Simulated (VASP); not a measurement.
A run of VASP 6.6.1 is set up as follows.

Contents of INCAR:

```
PREC     = Accurate       # precision mode
ENCUT    = 520            # plane-wave cutoff, eV
EDIFF    = 1E-6           # SCF threshold, eV
ISMEAR   = -1             # smearing method
SIGMA    = 0.05           # smearing width, eV
LREAL    = F              # projectors in reciprocal space
LASPH    = T              # aspherical terms in the spheres
NELM     = 60             # most SCF steps
ALGO     = Normal         # electronic algorithm
ISIF     = 2              # what is computed and relaxed
LWAVE    = F              # write WAVECAR
LCHARG   = F              # write CHGCAR
GGA      = PE             # functional
NBANDS   = 53             # bands
```

The input KPOINTS:

```
regular mesh
0
Gamma
  4 4 2
```

File POSCAR:

```
Hf2Pd2Se2Br2O3
1.0
    5.6811562696      0.0000000000      0.0000000000
   -2.8405732024      4.9200240344      0.0000000000
    0.0000000000      0.0000000000      8.4102468213
Hf Pd Se Br O
2 2 2 2 3
Direct
    0.3333300000      0.6666700000      0.5420100000
    0.6666700000      0.3333300000      0.5420100000
    0.3333300000      0.6666700000      0.1288000000
    0.6666700000      0.3333300000      0.1288000000
    0.3333300000      0.6666700000      0.8557200000
    0.6666700000      0.3333300000      0.8557200000
    0.0000000000      0.0000000000      0.1389500000
    0.0000000000      0.0000000000      0.6538400000
    0.5000000000      0.0000000000      0.4296300000
    0.0000000000      0.5000000000      0.4296300000
    0.5000000000      0.5000000000      0.4296300000
```

Potentials or basis: VASP PAW PBE potentials, release 64 (Hf_pv, Pd, Se, Br, O).

Command:

```sh
$ cat potpaw_PBE.64/Hf_pv/POTCAR potpaw_PBE.64/Pd/POTCAR potpaw_PBE.64/Se/POTCAR potpaw_PBE.64/Br/POTCAR potpaw_PBE.64/O/POTCAR > POTCAR
$ mpirun -np 1 vasp_std > vasp.out
```

(1) Estimate the band gap on the k mesh.

(2) Estimate the pressure.

Results:

(1) zero (bands 42 and 43 overlap by 0.09 eV).

(2) 3.0 GPa.

Caveat: the k points lie up to 0.37 Å⁻¹ apart; spin-orbit coupling is left out, which moves the levels of the heavy elements.

Run time: the PBE single point behind this (11 atoms in its input) took 2.3 min of wall time on one MPI rank of Intel Xeon 6975P-C (Granite Rapids). The host was shared with other jobs.
